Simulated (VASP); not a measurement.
# MgS (I4/mmm) in VASP: further runs

The runs below take MgS through single point, relaxation of the atoms, with PBEsol.

Everything below comes from runs of VASP 6.6.1. Logs are shortened: lines on timing, memory, paths and dates and some standing lists are left out, and cuts for length are marked.

## Step 1: The cell of the first run

The structure is tetragonal, space group I4/mmm (No. 139). Conventional cell: a = 3.628 Å, b = 3.628 Å, c = 5.211 Å, α = 90.00°, β = 90.00°, γ = 90.00°. Mg (site symmetry 4/mmm) has 6 S at 2.57 to 2.61 Å within 3.4 Å. Within 3.4 Å of S (site symmetry 4/mmm) lie 6 Mg at 2.57 to 2.61 Å.

## Step 2: Single point, PBEsol

INCAR reads:

```
PREC = Accurate
ENCUT = 600
EDIFF = 1E-6
ISMEAR = 0
SIGMA = 0.01
LREAL = F
LASPH = T
NELM = 120
ALGO = Normal
ISIF = 2
LWAVE = F
LCHARG = F
GGA = PS
NBANDS = 11
GGA_COMPAT = F
```

KPOINTS reads:

```
Automatic mesh
0
Gamma
  6 6 6
```

POSCAR reads:

```
MgS
1.0
    0.0000000000      2.5652979395      2.6054028669
    2.5652979395      0.0000000000      2.6054028669
    2.5652979395      2.5652979395      0.0000000000
Mg S
1 1
Direct
    0.0000000000      0.0000000000      0.0000000000
    0.5000000000      0.5000000000      0.5000000000
```

Potentials or basis: VASP PAW PBE potentials, release 64 (Mg, S).

Launch:

```console
> cat potpaw_PBE.64/Mg/POTCAR potpaw_PBE.64/S/POTCAR > POTCAR
> mpirun -np 1 vasp_std > vasp.out
```

OUTCAR:

```text
PREC = Accurate
   ENCUT = 600
   EDIFF = 1E-6
   ISMEAR = 0
   LREAL = F
   LASPH = T
   NELM = 120
   ISIF = 2
   GGA = PS

 ion  position               nearest neighbor table
   1  0.000  0.000  0.000-   2 2.57   2 2.57   2 2.57   2 2.57   2 2.61   2 2.61
   2  0.500  0.500  0.500-   1 2.57   1 2.57   1 2.57   1 2.57   1 2.61   1 2.61

  LATTYP: Found a body centered tetragonal cell.
 ALAT       =     3.6278791376
 C/A-ratio  =     1.4363228587

  Lattice vectors:

 A1 = (  -2.5652979395,   0.0000000000,   2.6054028669)
 A2 = (   2.5652979395,   0.0000000000,   2.6054028669)
 A3 = (   0.0000000000,   2.5652979395,  -2.6054028669)

Analysis of symmetry for initial positions (statically):
=====================================================================
 Subroutine PRICEL returns:
 Original cell was already a primitive cell.

 Routine SETGRP: Setting up the symmetry group for a
 body centered tetragonal supercell.

 Subroutine GETGRP returns: Found 16 space group operations
 (whereof 16 operations were pure point group operations)
 out of a pool of 16 trial point group operations.

The static configuration has the point symmetry D_4h.

Analysis of symmetry for dynamics (positions and initial velocities):
=====================================================================
 Subroutine PRICEL returns:
 Original cell was already a primitive cell.

 Routine SETGRP: Setting up the symmetry group for a
 body centered tetragonal supercell.

 Subroutine GETGRP returns: Found 16 space group operations
 (whereof 16 operations were pure point group operations)
 out of a pool of 16 trial point group operations.

The dynamic configuration has the point symmetry D_4h.

 Subroutine INISYM returns: Found 16 space group operations
 (whereof 16 operations are pure point group operations),
 and found     1 'primitive' translations

----------------------------------------------------------------------------------------

                                     Primitive cell

  volume of cell :      34.2910

  direct lattice vectors                    reciprocal lattice vectors
     0.000000000  2.565297940  2.605402867    -0.194909134  0.194909134  0.191908901
     2.565297940  0.000000000  2.605402867     0.194909134 -0.194909134  0.191908901
     2.565297940  2.565297940  0.000000000     0.194909134  0.194909134 -0.191908901

  length of vectors
     3.656347579  3.656347579  3.627879138     0.335869271  0.335869271  0.335869271

  position of ions in fractional coordinates (direct lattice)
     0.000000000  0.000000000  0.000000000
     0.500000000  0.500000000  0.500000000

  ion indices of the primitive-cell ions
   primitive index   ion index
                 1           1
                 2           2

----------------------------------------------------------------------------------------

 KPOINTS: Automatic mesh

Automatic generation of k-mesh.
 Grid dimensions read from file:
 generate k-points for:    6    6    6

 Generating k-lattice:

  Cartesian coordinates                     Fractional coordinates (reciprocal lattice)
    -0.032484856  0.032484856  0.031984817     0.166666667  0.000000000  0.000000000
     0.032484856 -0.032484856  0.031984817     0.000000000  0.166666667  0.000000000
     0.032484856  0.032484856 -0.031984817     0.000000000  0.000000000  0.166666667

  Length of vectors
     0.055978212  0.055978212  0.055978212

  Shift w.r.t. Gamma in fractional coordinates (k-lattice)
     0.000000000  0.000000000  0.000000000

 Subroutine IBZKPT returns following result:
 ===========================================

 Found     30 irreducible k-points:

 Following reciprocal coordinates:
            Coordinates               Weight
  0.000000  0.000000  0.000000      1.000000
  0.166667 -0.000000  0.000000      8.000000
  0.333333 -0.000000  0.000000      8.000000
  0.500000 -0.000000  0.000000      4.000000
  0.166667  0.166667  0.000000      2.000000
  0.333333  0.166667  0.000000      8.000000
[... 16 lines left out ...]
  0.333333  0.000000  0.333333      4.000000
  0.500000  0.000000  0.333333     16.000000
 [... further k-points ...]
   k-points           NKPTS =     30   k-points in BZ     NKDIM =     30   number of bands    NBANDS=     11
   number of dos      NEDOS =    301   number of ions     NIONS =      2
   total plane-waves  NPLWV =  27000
   dimension x,y,z NGX =    30 NGY =   30 NGZ =   30
   dimension x,y,z NGXF=    60 NGYF=   60 NGZF=   60
   ions per type =               1   1
   NGX,Y,Z   is equivalent  to a cutoff of  13.64, 13.64, 13.75 a.u.
   NGXF,Y,Z  is equivalent  to a cutoff of  27.28, 27.28, 27.49 a.u.
 SYSTEM =  unknown system
   PREC   = accura    normal or accurate (medium, high low for compatibility)
   ISTART =      0    job   : 0-new  1-cont  2-samecut
   ICHARG =      2    charge: 1-file 2-atom 10-const
   ISPIN  =      1    spin polarized calculation?
   LNONCOLLINEAR =      F non collinear calculations
[... 64 lines left out ...]
      3       3.8976      2.00000
      4       3.9630      2.00000
      5       7.7232      0.00000
      6      11.6461      0.00000
      7      11.8097      0.00000
      8      11.8097      0.00000
      9      14.1460      0.00000
     10      14.3680      0.00000
     11      16.2784      0.00000

 k-point     2 :       0.1667   -0.0000    0.0000
  band No.  band energies     occupation
      1      -8.6416      2.00000
      2       2.2279      2.00000
      3       3.7296      2.00000
      4       3.7460      2.00000
      5       8.7858      0.00000
      6      11.5097      0.00000
      7      11.9724      0.00000
      8      12.1307      0.00000
      9      13.4941      0.00000
     10      13.6027      0.00000
     11      16.4225      0.00000

 k-point     3 :       0.3333   -0.0000    0.0000
  band No.  band energies     occupation
      1      -7.9635      2.00000
      2      -0.0782      2.00000
      3       3.4104      2.00000
      4       3.4399      2.00000
      5       8.6144      0.00000
      6      11.1199      0.00000
      7      11.3001      0.00000
      8      13.4418      0.00000
      9      15.4161      0.00000
     10      15.4162      0.00000
     11      15.5096      0.00000

 k-point     4 :       0.5000   -0.0000    0.0000
  band No.  band energies     occupation
      1      -7.5236      2.00000
      2      -1.1209      2.00000
      3       3.2640      2.00000
      4       3.3127      2.00000
      5       8.3534      0.00000
      6      10.6952      0.00000
      7      10.8607      0.00000
      8      14.2742      0.00000
      9      16.0436      0.00000
     10      18.3446      0.00000
     11      18.4878      0.00000

 k-point     5 :       0.1667    0.1667    0.0000
  band No.  band energies     occupation
      1      -8.5605      2.00000
      2       2.3678      2.00000
      3       3.3593      2.00000
      4       3.3593      2.00000
      5       9.3497      0.00000
      6      10.2232      0.00000
      7      11.6977      0.00000
      8      13.0008      0.00000
      9      13.0008      0.00000
     10      14.8212      0.00000
     11      18.2850      0.00000
[... 211 lines left out ...]
 k-point    21 :      -0.1667    0.3333    0.1667
  band No.  band energies     occupation
      1      -7.4884      2.00000
      2       0.0325      2.00000
      3       1.6225      2.00000
      4       2.6020      2.00000
      5       9.2420      0.00000
      6      10.4065      0.00000
      7      11.2802      0.00000
      8      13.8563      0.00000
      9      15.4337      0.00000
     10      18.9499      0.00000
     11      19.4603      0.00000

 k-point    22 :      -0.3333    0.5000    0.1667
  band No.  band energies     occupation
      1      -7.1116      2.00000
      2      -0.0321      2.00000
      3       1.2254      2.00000
      4       1.5974      2.00000
      5       8.4467      0.00000
      6      10.0585      0.00000
      7      13.1324      0.00000
      8      13.7077      0.00000
      9      17.9449      0.00000
     10      19.0445      0.00000
     11      19.5104      0.00000

 k-point    23 :       0.3333    0.0000    0.3333
  band No.  band energies     occupation
      1      -7.6589      2.00000
      2       0.3665      2.00000
      3       2.4169      2.00000
      4       2.5432      2.00000
      5       7.7983      0.00000
      6       8.6386      0.00000
      7      13.7997      0.00000
      8      15.2411      0.00000
      9      15.4951      0.00000
     10      15.9289      0.00000
     11      20.9993      0.00000

 k-point    24 :       0.5000    0.0000    0.3333
  band No.  band energies     occupation
      1      -7.2277      2.00000
      2      -0.1828      2.00000
      3       1.4700      2.00000
      4       2.3662      2.00000
      5       7.5518      0.00000
      6       9.3868      0.00000
      7      13.9920      0.00000
      8      14.2686      0.00000
      9      16.9092      0.00000
     10      18.7157      0.00000
     11      20.0376      0.00000

 [... further k-points ...]

------------------------ aborting loop because EDIFF is reached ----------------------------------------

  FORCE on cell =-STRESS in cart. coord.  units (eV):
  Direction    XX          YY          ZZ          XY          YZ          ZX
  --------------------------------------------------------------------------------------
  -------------------------------------------------------------------------------------
  Total        0.3534895      0.3534895     -0.0369655      0.0000000      0.0000000      0.0000000
  in kB       16.5160677     16.5160677     -1.7271374      0.0000000      0.0000000      0.0000000
  external PRESSURE =      10.4349993 kB  Pullay stress =       0.0000000 kB

 VOLUME and BASIS-vectors are now :
 -----------------------------------------------------------------------------
  energy-cutoff  :      600.00
  volume of cell :       34.29
      direct lattice vectors                 reciprocal lattice vectors
     0.000000000  2.565297940  2.605402867    -0.194909134  0.194909134  0.191908901
     2.565297940  0.000000000  2.605402867     0.194909134 -0.194909134  0.191908901
     2.565297940  2.565297940  0.000000000     0.194909134  0.194909134 -0.191908901

 POSITION                                       TOTAL-FORCE (eV/Angst)
 -----------------------------------------------------------------------------------
      0.00000      0.00000      0.00000        -0.000000      0.000000      0.000000
      2.56530      2.56530      2.60540         0.000000     -0.000000      0.000000
 -----------------------------------------------------------------------------------
    total drift:                               -0.000000     -0.000000      0.000000

  FREE ENERGIE OF THE ION-ELECTRON SYSTEM (eV)
  ---------------------------------------------------
  free  energy   TOTEN  =        -9.0690886709 eV

  energy  without entropy=       -9.0690886709  energy(sigma->0) =       -9.06908867
```

Wall time 17 s (1 thread of Intel Xeon (Emerald Rapids), shared host); peak memory 0.17 GiB.

Results:

```yaml
Free_energy: -9.0691 eV
Pressure: 1.0 GPa
Band_gap_on_the_k_mesh: 2.69 eV (least direct gap 3.76 eV)
```

Levels at points of the mesh, in eV from the valence-band top:
```csv
k point,band 2,band 3,band 4,band 5,band 6,band 7
"(0.00, 0.00, 0.00)",-0.07,-0.07,0.00,3.76,7.68,7.85
"(0.50, 0.00, 0.00)",-5.08,-0.70,-0.65,4.39,6.73,6.90
"(0.50, 0.50, 0.00)",-4.46,-1.76,-1.76,2.77,4.15,11.99
"(0.50, 0.00, 0.50)",-4.44,-1.90,-1.77,2.69,4.10,12.14
```

Caveat: the PAW data sets were made with another functional, which shifts forces and pressure a little.

## Step 3: Single point, PBEsol

INCAR reads:

```
SYSTEM = MgS
ALGO = Normal ; EDIFF = 1E-6
ENCUT = 600 ; GGA = PS
GGA_COMPAT = .FALSE. ; ISIF = 2
ISMEAR = 0 ; LASPH = .TRUE.
LCHARG = .FALSE. ; LREAL = .FALSE.
LWAVE = .FALSE. ; NBANDS = 11
NELM = 120 ; PREC = Accurate
SIGMA = 0.01
```

KPOINTS reads:

```
k-points
0
G
  6 6 6
  0 0 0
```

POSCAR is that of step 2.

Potentials or basis: VASP PAW PBE potentials, release 64 (Mg, S).

Launch:

```console
> cat potpaw_PBE.64/Mg/POTCAR potpaw_PBE.64/S/POTCAR > POTCAR
> mpirun -np 1 vasp_std > vasp.out
```

Run time: 17 s. Hardware: 1 thread of Intel Xeon 8481C, shared host; peak memory 0.17 GiB.

It converged, with:

- Free energy: -9.0691 eV
- Pressure: 1.0 GPa
- Band gap on the k mesh: 2.69 eV (least direct gap 3.76 eV)

Stress tensor (GPa, compression positive):
```
 1.65  0.00  0.00
 0.00  1.65  0.00
 0.00  0.00 -0.17
```

Levels at points of the mesh, in eV from the valence-band top:
| k point | band 1 | band 2 | band 3 | band 4 | band 5 | band 6 | band 7 | band 8 |
| --- | --- | --- | --- | --- | --- | --- | --- | --- |
| (0.00, 0.00, 0.00) | -12.88 | -0.07 | -0.07 | 0.00 | 3.76 | 7.68 | 7.85 | 7.85 |
| (0.50, 0.00, 0.00) | -11.49 | -5.08 | -0.70 | -0.65 | 4.39 | 6.73 | 6.90 | 10.31 |
| (0.50, 0.50, 0.00) | -11.13 | -4.46 | -1.76 | -1.76 | 2.77 | 4.15 | 11.99 | 12.83 |
| (0.50, 0.00, 0.50) | -11.07 | -4.44 | -1.90 | -1.77 | 2.69 | 4.10 | 12.14 | 12.86 |

Caveat: the PAW data sets were made with another functional, which shifts forces and pressure a little. A k mesh can miss the band edges.

## Step 4: Relaxation of the atoms, PBEsol (strained cell)

INCAR reads:

```
  ALGO = Normal
  EDIFF = 1E-7
  EDIFFG = -0.002
  ENCUT = 520
  GGA = PS
  GGA_COMPAT = False
  IBRION = 2
  ISIF = 2
  ISMEAR = 0
  LASPH = True
  LCHARG = False
  LREAL = False
  LWAVE = False
  NELM = 120
  NELMIN = 4
  NSW = 60
  PREC = Accurate
  SIGMA = 0.02
```

KPOINTS reads:

```
k-points
0
Gamma
  6 6 6
```

POSCAR is that of step 3.

Launch:

```console
> cat potpaw_PBE.64/Mg/POTCAR potpaw_PBE.64/S/POTCAR > POTCAR
> mpirun -np 1 vasp_std > vasp.out
```

Run time: 5.6 s. Hardware: 1 thread of Intel Xeon (Emerald Rapids), shared host; peak memory 0.16 GiB.

It converged, with:

| Quantity | Value |
| --- | --- |
| Free energy | -9.0686 eV |
| Pressure after relaxing | 1.0 GPa |
| Band gap on the k mesh | 2.69 eV (least direct gap 3.76 eV) |

Stress tensor (GPa, compression positive):
```
 1.64  0.00  0.00
 0.00  1.64  0.00
 0.00  0.00 -0.18
```

Final structure:
```cif
data_structure
_symmetry_space_group_name_H-M 'P 1'
_symmetry_Int_Tables_number 1
_cell_length_a 3.6563
_cell_length_b 3.6563
_cell_length_c 3.6279
_cell_angle_alpha 60.257
_cell_angle_beta 60.257
_cell_angle_gamma 59.486
_cell_volume 34.29
loop_
_atom_site_label
_atom_site_type_symbol
_atom_site_fract_x
_atom_site_fract_y
_atom_site_fract_z
_atom_site_occupancy
Mg1 Mg 0.00000 0.00000 0.00000 1
S1 S 0.50000 0.50000 0.50000 1
```

Levels at points of the mesh, in eV from the valence-band top:
| k point | band 2 | band 3 | band 4 | band 5 | band 6 | band 7 |
| --- | --- | --- | --- | --- | --- | --- |
| (0.00, 0.00, 0.00) | -0.07 | -0.07 | 0.00 | 3.76 | 7.68 | 7.85 |
| (0.50, 0.00, 0.00) | -5.08 | -0.70 | -0.65 | 4.39 | 6.73 | 6.90 |
| (0.50, 0.50, 0.00) | -4.46 | -1.76 | -1.76 | 2.77 | 4.15 | 11.99 |
| (0.50, 0.00, 0.50) | -4.44 | -1.90 | -1.77 | 2.69 | 4.10 | 12.14 |

Caveat: the cell differs from its parent crystal (strained cell); the PAW data sets were made with another functional, which shifts forces and pressure a little.

## Step 5: Relaxation of the atoms, PBEsol (strained cell)

INCAR reads:

```
SYSTEM = MgS
PREC     = Accurate       ! precision mode
ENCUT    = 520            ! plane-wave cutoff, eV
EDIFF    = 1E-7           ! SCF threshold, eV
ISMEAR   = 0              ! smearing method
SIGMA    = 0.02           ! smearing width, eV
LREAL    = .False.        ! projectors in reciprocal space
LASPH    = .True.         ! aspherical terms in the spheres
NELM     = 120            ! most SCF steps
ALGO     = Normal         ! electronic algorithm
ISIF     = 2              ! what is computed and relaxed
LWAVE    = .False.        ! write WAVECAR
LCHARG   = .False.        ! write CHGCAR
GGA      = PS             ! functional
IBRION   = 2              ! ionic algorithm
NSW      = 60             ! ionic steps
EDIFFG   = -0.002         ! ionic threshold
GGA_COMPAT= .False.      
NELMIN   = 4
```

KPOINTS reads:

```
regular mesh
0
Gamma
  6 6 6
  0 0 0
```

POSCAR reads:

```
MgS
1.0
    0.0000000000      2.5652979395      2.6067573001
    2.5652979395      0.0000000000      2.6067573001
    2.5652979395      2.5652979395      0.0000000000
Mg S
1 1
Direct
    0.0000000000      0.0000000000      0.0000000000
    0.5000000000      0.5000000000      0.5000000000
```

Launch:

```console
> cat potpaw_PBE.64/Mg/POTCAR potpaw_PBE.64/S/POTCAR > POTCAR
> mpirun -np 1 vasp_std > vasp.out
```

Run time: 8 s. Hardware: 1 thread of Intel Xeon 8481C, shared host; peak memory 0.16 GiB.

The run converged. Its results:

* Free energy: -9.0686 eV
* Pressure after relaxing: 1.0 GPa
* Band gap on the k mesh: 2.68 eV (least direct gap 3.75 eV)

Stress tensor (GPa, compression positive):
```
 1.62  0.00  0.00
 0.00  1.62  0.00
 0.00  0.00 -0.26
```

Final structure:
```xyz
2
Lattice="0.0000 2.5653 2.6068 2.5653 0.0000 2.6068 2.5653 2.5653 0.0000" Properties=species:S:1:pos:R:3 pbc="T T T"
Mg    0.0000    0.0000    0.0000
S     2.5653    2.5653    2.6068
```

Levels at points of the mesh, in eV from the valence-band top:
```csv
k point,band 1,band 2,band 3,band 4,band 5,band 6,band 7,band 8
"(0.00, 0.00, 0.00)",-12.88,-0.07,-0.07,0.00,3.75,7.68,7.85,7.85
"(0.50, 0.00, 0.00)",-11.49,-5.08,-0.70,-0.65,4.39,6.73,6.90,10.30
"(0.50, 0.50, 0.00)",-11.13,-4.46,-1.76,-1.76,2.77,4.15,11.98,12.82
"(0.50, 0.00, 0.50)",-11.07,-4.44,-1.91,-1.77,2.68,4.10,12.14,12.86
```

Caveat: the cell differs from its parent crystal (strained cell); the PAW data sets were made with another functional, which shifts forces and pressure a little. A k mesh can miss the band edges.

## Step 6: Summary

```csv
task,cell,cutoff (eV),smearing,gap on the mesh (eV),pressure (GPa)
single point,"a = 3.656, b = 3.656, c = 3.628 Å, angles 60.3, 60.3, 59.5°, 2 atoms",600,gaussian 0.01 eV,2.69,1.0
relaxation of the atoms,"atoms relaxed from a = 3.656, b = 3.656, c = 3.628 Å, angles 60.3, 60.3, 59.5°, 2 atoms",520,gaussian 0.02 eV,2.69,1.0
relaxation of the atoms,"atoms relaxed from a = 3.657, b = 3.657, c = 3.628 Å, angles 60.3, 60.3, 59.5°, 2 atoms",520,gaussian 0.02 eV,2.68,1.0
```

Alike in all rows: level PBEsol; potentials or basis VASP PAW PBE potentials, release 64 (Mg, S); no spin polarisation; k mesh 6 × 6 × 6.

Caveats: the PAW data sets were made with another functional, which shifts forces and pressure a little.

Total energies depend on the potentials used, so only differences within one code and one set of settings carry meaning.
